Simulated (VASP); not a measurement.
# Tb (P6_3/mmc) in VASP: single point with PBE+U

Aim: the single point of Tb with PBE+U.

Everything below comes from runs of VASP 6.6.1. Logs are shortened: lines on timing, memory, paths and dates and some standing lists are left out, and cuts for length are marked.

## Step 1: The cell of the first run

Symmetry: P6_3/mmc, No. 194, hexagonal system. Conventional cell: a = 3.620 Å, b = 3.620 Å, c = 5.720 Å, α = 90.00°, β = 90.00°, γ = 120.00°. Tb (site symmetry -6m2) has 12 Tb at 3.54 to 3.62 Å within 4.7 Å.

## Step 2: Single point, PBE+U, collinear spin, ferromagnetic start

File INCAR:

```
PREC     = Accurate       # precision mode
ENCUT    = 600            # plane-wave cutoff, eV
EDIFF    = 1E-6           # SCF threshold, eV
ISMEAR   = 1              # smearing method
SIGMA    = 0.2            # smearing width, eV
LREAL    = False          # projectors in reciprocal space
LASPH    = True           # aspherical terms in the spheres
NELM     = 200            # most SCF steps
ALGO     = Normal         # electronic algorithm
ISIF     = 2              # what is computed and relaxed
LWAVE    = False          # write WAVECAR
LCHARG   = False          # write CHGCAR
ISPIN    = 2              # spin polarisation
MAGMOM   = 7.16 7.16      # initial moments
LORBIT   = 11             # projections on sites
LMAXMIX  = 6              # l up to which the mixer works
LDAU     = True           # DFT+U
LDAUTYPE = 2            
LDAUL    = 3              # shell
LDAUU    = 6              # U, eV
LDAUJ    = 0            
LDAUPRINT= 1            
GGA      = PE             # functional
NBANDS   = 30             # bands
GGA_COMPAT= False
```

File KPOINTS:

```
regular mesh
0
Gamma
  4 4 3
```

File POSCAR:

```
Tb
1.0
    3.6200000000      0.0000000000      0.0000000000
   -1.8100000000      3.1350119620      0.0000000000
    0.0000000000      0.0000000000      5.7200000000
Tb
2
Direct
    0.3333333333      0.6666666667      0.2500000000
    0.6666666667      0.3333333333      0.7500000000
```

Potentials or basis: VASP PAW PBE potentials, release 64 (Tb).

Command:

```
$ cat potpaw_PBE.64/Tb/POTCAR > POTCAR
$ mpirun -np 1 vasp_std > vasp.out
```

OUTCAR:

```text
PREC = Accurate
   ENCUT = 600
   EDIFF = 1E-6
   ISMEAR = 1
   LREAL = False
   LASPH = True
   NELM = 200
   ISIF = 2
   ISPIN = 2
   LORBIT = 11
   GGA = PE

 ion  position               nearest neighbor table
   1  0.333  0.667  0.250-   2 3.54   2 3.54   2 3.54   2 3.54   2 3.54   2 3.54
   2  0.667  0.333  0.750-   1 3.54   1 3.54   1 3.54   1 3.54   1 3.54   1 3.54

  LATTYP: Found a hexagonal cell.
 ALAT       =     3.6200000000
 C/A-ratio  =     1.5801104972

  Lattice vectors:

 A1 = (   3.6200000000,   0.0000000000,   0.0000000000)
 A2 = (  -1.8100000000,   3.1350119620,   0.0000000000)
 A3 = (   0.0000000000,   0.0000000000,   5.7200000000)

Analysis of symmetry for initial positions (statically):
=====================================================================
 Subroutine PRICEL returns:
 Original cell was already a primitive cell.

 Routine SETGRP: Setting up the symmetry group for a
 hexagonal supercell.

 Subroutine GETGRP returns: Found 24 space group operations
 (whereof 12 operations were pure point group operations)
 out of a pool of 24 trial point group operations.

The static configuration has the point symmetry D_3d.
 The point group associated with its full space group is D_6h.

Analysis of symmetry for dynamics (positions and initial velocities):
=====================================================================
 Subroutine PRICEL returns:
 Original cell was already a primitive cell.

 Routine SETGRP: Setting up the symmetry group for a
 hexagonal supercell.

 Subroutine GETGRP returns: Found 24 space group operations
 (whereof 12 operations were pure point group operations)
 out of a pool of 24 trial point group operations.

The dynamic configuration has the point symmetry D_3d.
 The point group associated with its full space group is D_6h.

Analysis of structural, dynamic, and magnetic symmetry:
=====================================================================
 Subroutine PRICEL returns:
 Original cell was already a primitive cell.

 Routine SETGRP: Setting up the symmetry group for a
[... 212 lines left out ...]
  o =  0.9917  v =  0.0000  0.9998 -0.0000  0.0000  0.0000 -0.0182 -0.0000  0.0000  0.0000  0.0000  0.0000  0.0000  0.0000  0.0000      0.0000  0.0000  0.0000  0.0000  0.0000  0.0000  0.0000  0.0000  0.0000  0.0000  0.0000  0.0000  0.0000  0.0000
  o =  0.9921  v = -0.0000  0.0000 -0.0000  0.0000 -1.0000  0.0000 -0.0000  0.0000  0.0000  0.0000  0.0000  0.0000  0.0000  0.0000      0.0000  0.0000  0.0000  0.0000  0.0000  0.0000  0.0000  0.0000  0.0000  0.0000  0.0000  0.0000  0.0000  0.0000
  o =  0.9921  v = -0.0000 -0.0000 -1.0000  0.0000  0.0000 -0.0000  0.0000  0.0000  0.0000  0.0000  0.0000  0.0000  0.0000  0.0000      0.0000  0.0000  0.0000  0.0000  0.0000  0.0000  0.0000  0.0000  0.0000  0.0000  0.0000  0.0000  0.0000  0.0000
  o =  0.9931  v = -0.0000  0.0000  0.0000  1.0000  0.0000  0.0000 -0.0000  0.0000  0.0000  0.0000  0.0000  0.0000  0.0000  0.0000      0.0000  0.0000  0.0000  0.0000  0.0000  0.0000  0.0000  0.0000  0.0000  0.0000  0.0000  0.0000  0.0000  0.0000

 number of electron      37.9999997 magnetization      13.6315598

 Free energy of the ion-electron system (eV)
  ---------------------------------------------------
  ext. energy  EPLUGINS =         0.00000000
  ---------------------------------------------------
  free energy    TOTEN  =       -17.31239876 eV

  energy without entropy =      -17.30712355  energy(sigma->0) =      -17.31064036

 E-fermi :   3.1056     XC(G=0): -10.0598

 val. band max:        3.0973132440   @ k =   0.0000   0.0000   0.3333
 cond. band min:       3.2054030428   @ k =   0.2500  -0.0000   0.0000
 fundamental gap:      0.1080897988
 Fermi energy:         3.1056228323

 spin component 1

 k-point     1 :       0.0000    0.0000    0.0000
  band No.  band energies     occupation
      1     -44.0615      1.00000
      2     -43.9970      1.00000
      3     -21.5668      1.00000
      4     -20.9131      1.00000
      5     -19.9425      1.00000
      6     -19.9425      1.00000
[... 253 lines left out ...]
     29       4.7004     -0.00000
     30       5.8962     -0.00000
 Fermi energy:         3.1056228323

 spin component 2

 k-point     1 :       0.0000    0.0000    0.0000
  band No.  band energies     occupation
      1     -41.2242      1.00000
      2     -41.1462      1.00000
      3     -19.2813      1.00000
      4     -18.4927      1.00000
      5     -17.9447      1.00000
      6     -17.9447      1.00000
[... 253 lines left out ...]
     29       6.8921     -0.00000
     30       7.1158      0.00000

------------------------ aborting loop because EDIFF is reached ----------------------------------------

  FORCE on cell =-STRESS in cart. coord.  units (eV):
  Direction    XX          YY          ZZ          XY          YZ          ZX
  --------------------------------------------------------------------------------------
  -------------------------------------------------------------------------------------
  Total        0.5011231      0.5011231      0.6353685      0.0000000      0.0000000      0.0000000
  in kB       12.3683329     12.3683329     15.6816749      0.0000000      0.0000000      0.0000000
  external PRESSURE =      13.4727802 kB  Pullay stress =       0.0000000 kB

 VOLUME and BASIS-vectors are now :
 -----------------------------------------------------------------------------
  energy-cutoff  :      600.00
  volume of cell :       64.91
      direct lattice vectors                 reciprocal lattice vectors
     3.620000000  0.000000000  0.000000000     0.276243094  0.159489025  0.000000000
    -1.810000000  3.135011962  0.000000000     0.000000000  0.318978049  0.000000000
     0.000000000  0.000000000  5.720000000     0.000000000  0.000000000  0.174825175

 POSITION                                       TOTAL-FORCE (eV/Angst)
 -----------------------------------------------------------------------------------
     -0.00000      2.09001      1.43000         0.000000      0.000000      0.000000
      1.81000      1.04500      4.29000        -0.000000     -0.000000      0.000000
 -----------------------------------------------------------------------------------
    total drift:                               -0.000000      0.000000     -0.000000

  FREE ENERGIE OF THE ION-ELECTRON SYSTEM (eV)
  ---------------------------------------------------
  free  energy   TOTEN  =       -17.3123987614 eV

  energy  without entropy=      -17.3071235455  energy(sigma->0) =      -17.31064036

 total charge

# of ion       s       p       d       f       tot
--------------------------------------------------
    1        2.087   5.606   0.596   7.924  16.212
    2        2.087   5.606   0.596   7.924  16.212
--------------------------------------------------
tot          4.173  11.211   1.191  15.849  32.424

 magnetization (x)

# of ion       s       p       d       f       tot
--------------------------------------------------
    1        0.002  -0.021   0.247   5.947   6.175
    2        0.002  -0.021   0.247   5.947   6.175
--------------------------------------------------
tot          0.005  -0.043   0.494  11.894  12.350
```

Wall time 11 min (1 thread of Intel Xeon (Emerald Rapids), shared host); peak memory 0.25 GiB.

What came out:

```yaml
Free_energy: -17.3124 eV
Pressure: 1.3 GPa
Net_moment: 13.63 μB per cell
Site_moments: Tb +6.17 μB
Valence_electrons_inside_the_program's_atomic_spheres: Tb 16.21
```

Levels at points of the mesh, in eV from the Fermi level:
Spin up:
| k point | band 24 | band 25 | band 26 | band 27 | band 28 | band 29 |
| --- | --- | --- | --- | --- | --- | --- |
| (0.00, 0.00, 0.00) | -2.82 | 0.54 | 1.24 | 1.36 | 1.36 | 2.02 |
| (0.50, 0.00, 0.00) | -1.88 | -1.60 | -0.45 | 0.74 | 0.75 | 1.62 |
Spin down:
```csv
k point,band 10,band 11,band 12,band 13,band 14,band 15
"(0.00, 0.00, 0.00)",-3.49,-3.48,-1.69,1.03,1.21,1.48
"(0.50, 0.00, 0.00)",-3.60,-1.32,-1.03,-0.81,0.60,1.34
```

Eigenvalues of the final occupation matrices:
```
    site  spin  trace                         eigenvalues
site 1 f     1   6.94  0.99 0.99 0.99 0.99 0.99 0.99 0.99
site 1 f     2   0.99  0.00 0.00 0.00 0.00 0.00 0.00 0.98
site 2 f     1   6.94  0.99 0.99 0.99 0.99 0.99 0.99 0.99
site 2 f     2   0.99  0.00 0.00 0.00 0.00 0.00 0.00 0.98
```

Caveat: the k points lie up to 0.50 Å⁻¹ apart; the magnetic or orbital state may not be the lowest; spin-orbit coupling is left out, which moves the levels of the heavy elements. The state reached can hang on the start; a lower one may exist.
